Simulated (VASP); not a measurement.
PtS2:

```
Pt S
1.0
     3.70180    0.00000    0.00000
    -1.85090    3.20585    0.00000
     0.00000    0.00000    6.49664
Pt S
1 2
Direct
  0.00000 0.00000 0.00000
  0.33333 0.66667 0.18895
  0.66667 0.33333 0.81105
```

- Program: VASP 6.6.1
- Task: relaxation of the atoms
- Functional: PBE
- Potentials or basis: VASP PAW PBE potentials, release 64 (Pt, S)
- Cutoff: 520 eV
- k mesh: 9 × 9 × 4
- Occupations: gaussian, width 0.05 eV
- Spin: no spin polarisation

At the start: pressure -6.9 GPa; volume 25.70 Å³/atom.

Where does the relaxation end?

Over 3 steps the energy falls by 17.8 meV/atom at a fixed cell; space group P-3m1 (No. 164, to 0.1 Å) before and after.

The path:
```
step  energy change (eV)  largest force (eV/Å)  pressure (GPa)
   1              0.0000                0.7462           -6.92
   2             -0.0405                0.3734           -5.36
   3             -0.0534                0.0066           -3.79
```

Final structure:
```cif
data_structure
_symmetry_space_group_name_H-M 'P 1'
_symmetry_Int_Tables_number 1
_cell_length_a 3.7018
_cell_length_b 3.7018
_cell_length_c 6.4966
_cell_angle_alpha 90.000
_cell_angle_beta 90.000
_cell_angle_gamma 120.000
_cell_volume 77.10
loop_
_atom_site_label
_atom_site_type_symbol
_atom_site_fract_x
_atom_site_fract_y
_atom_site_fract_z
_atom_site_occupancy
Pt1 Pt 0.00000 0.00000 0.00000 1
S1 S 0.33333 0.66667 0.17820 1
S2 S 0.66667 0.33333 0.82180 1
```

Caveat: this functional lacks dispersion, which binds layers or chains, so the pressure and a relaxed spacing across them are unreliable.

The PBE relaxation behind this (3 atoms in its input) took 76 s of wall time on one MPI rank of Intel Xeon 8481C. Launch command: `mpirun -np 1 vasp_std > vasp.out`. The host was shared with other jobs.
